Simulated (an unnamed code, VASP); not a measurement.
# InAs: VASP beside the unnamed code

Contents of INCAR:

```
SYSTEM = InAs
PREC = Accurate
ENCUT = 500
EDIFF = 1E-6
ISMEAR = 0
SIGMA = 0.01
LREAL = .False.
LASPH = .True.
NELM = 120
ALGO = Normal
ISIF = 2
LWAVE = .False.
LCHARG = .False.
GGA = PE
NBANDS = 16
GGA_COMPAT = .False.
```

Contents of KPOINTS:

```
Automatic mesh
0
Gamma
  10 10 10
  0 0 0
```

File POSCAR:

```
InAs
1.0
    0.0262505277      3.0885779095      3.0623273818
    3.0885779095      0.0262505277      3.0623273818
    3.1148284372      3.1148284372      0.0000000000
In As
1 1
Direct
    0.0014174965      0.0014174965     -0.0014174965
    0.2485825035      0.2485825035      0.2514174965
```

Input for the unnamed code:

```yaml
crystal:
  lattice:
    - [0.0262505351, 3.0885779111, 3.062327376]
    - [3.0885779111, 0.0262505351, 3.062327376]
    - [3.1148284462, 3.1148284462, 0.0]
  atoms:
    - { symbol: In, position: [0.0014174971, 0.0014174971, -0.0014174971] }
    - { symbol: As, position: [0.2485825029, 0.2485825029, 0.2514174971] }
basis:
  ecutwfc: 420
kpoints:
  mp_grid: { grid: [10, 10, 10] }
  band_path:
    path:
      - [0.0, 0.0, 0.0]
      - [0.0, 0.0, 0.0]
      - [0.0, 0.0, 0.0]
      - [0.0, 0.0, 0.0]
      - [0.0, 0.0, 0.0]
      - [0.0, 0.0, 0.0]
      - [0.0, 0.0, 0.0]
      - [0.0, 0.0, 0.0]
      - [0.0, 0.0, 0.0]
      - [0.0, 0.0, 0.0]
      - [0.0, 0.0, 0.0]
      - [0.0, 0.0, 0.0]
      - [0.0, 0.0, 0.0]
      - [0.0, 0.0, 0.0]
      - [0.0, 0.0, 0.0]
      - [0.0, 0.0, 0.0]
      - [0.0, 0.0, 0.0]
      - [0.0, 0.0, 0.0]
      - [0.0, 0.0, 0.0]
      - [0.0, 0.0, 0.0]
      - [0.0, 0.0, 0.0]
      - [0.0, 0.0, 0.0]
      - [0.0, 0.0, 0.0]
      - [0.0, 0.0, 0.0]
      - [0.0, 0.0, 0.0]
      - [0.0, 0.0, 0.0]
      - [0.3, 0.3, 0.0]
      - [0.3166666667, 0.3166666667, 0.0]
      - [0.3333333333, 0.3333333333, 0.0]
      - [0.35, 0.35, 0.0]
      - [0.3666666667, 0.3666666667, 0.0]
      - [0.3833333333, 0.3833333333, 0.0]
      - [0.4, 0.4, 0.0]
      - [0.4166666667, 0.4166666667, 0.0]
      - [0.4333333333, 0.4333333333, 0.0]
      - [0.45, 0.45, 0.0]
      - [0.4666666667, 0.4666666667, 0.0]
      - [0.4833333333, 0.4833333333, 0.0]
      - [0.5, 0.5, 0.0]
      - [0.0, 0.3, 0.3]
      - [0.0, 0.3166666667, 0.3166666667]
      - [0.0, 0.3333333333, 0.3333333333]
      - [0.0, 0.35, 0.35]
      - [0.0, 0.3666666667, 0.3666666667]
      - [0.0, 0.3833333333, 0.3833333333]
      - [0.0, 0.4, 0.4]
      - [0.0, 0.4166666667, 0.4166666667]
      - [0.0, 0.4333333333, 0.4333333333]
      - [0.0, 0.45, 0.45]
      - [0.0, 0.4666666667, 0.4666666667]
      - [0.0, 0.4833333333, 0.4833333333]
      - [0.0, 0.5, 0.5]
      - [0.5, 0.5, 0.5]
      - [0.5, 0.5, 0.5]
      - [0.5, 0.5, 0.5]
      - [0.5, 0.5, 0.5]
      - [0.5, 0.5, 0.5]
      - [0.5, 0.5, 0.5]
      - [0.5, 0.5, 0.5]
      - [0.5, 0.5, 0.5]
      - [0.5, 0.5, 0.5]
      - [0.5, 0.5, 0.5]
      - [0.5, 0.5, 0.5]
      - [0.5, 0.5, 0.5]
      - [0.5, 0.5, 0.5]
      - [0.0, 0.0, 0.5]
      - [0.0, 0.0, 0.5]
      - [0.0, 0.0, 0.5]
      - [0.0, 0.0, 0.5]
      - [0.0, 0.0, 0.5]
      - [0.0, 0.0, 0.5]
      - [0.0, 0.0, 0.5]
      - [0.0, 0.0, 0.5]
      - [0.0, 0.0, 0.5]
      - [0.0, 0.0, 0.5]
      - [0.0, 0.0, 0.5]
      - [0.0, 0.0, 0.5]
      - [0.0, 0.0, 0.5]
    npoints: 1
hamiltonian:
  xc: pbe
  pseudopotentials: { kind: paw }
scf:
  occupations: { method: gaussian, width: 0.01 }
  n_extra_bands: 5
output:
  eigenvalues: true
```

Alike in both runs: task single point; functional PBE; k mesh 10 × 10 × 10; occupations gaussian, width 0.01 eV; no spin polarisation.

```csv
,VASP,unnamed code
version,VASP 6.6.1,unnamed code
potentials or method,"VASP PAW PBE potentials, release 64 (In_d, As), cutoff 500 eV","scalar-relativistic, plane waves, PAW"
valence electrons in the cell,18,28
```

```tsv
	VASP	unnamed code	unnamed code less VASP
gap on the k mesh at the Fermi level (eV)	0.01	0.01	0.000
least direct gap on the mesh (eV)	0.01	0.01	0.000
```

VASP's potentials hold 18 valence electrons a cell and the unnamed code's 28, so a difference there can come from the potentials and not from the codes.

Time and hardware:

- unnamed code: 3 s of wall time on 4 threads of an Intel Xeon 6975P-C (Granite Rapids), started by `dft run input.yaml --threads 4 --pin off --max-ram 8192MiB --backend cpu --events-out ev --progress --plain --runs-dir out`.

Each time is that of a single run on a host shared with other jobs, which can slow it. A run may also have computed things that aren't shown. The unnamed code was a development build.
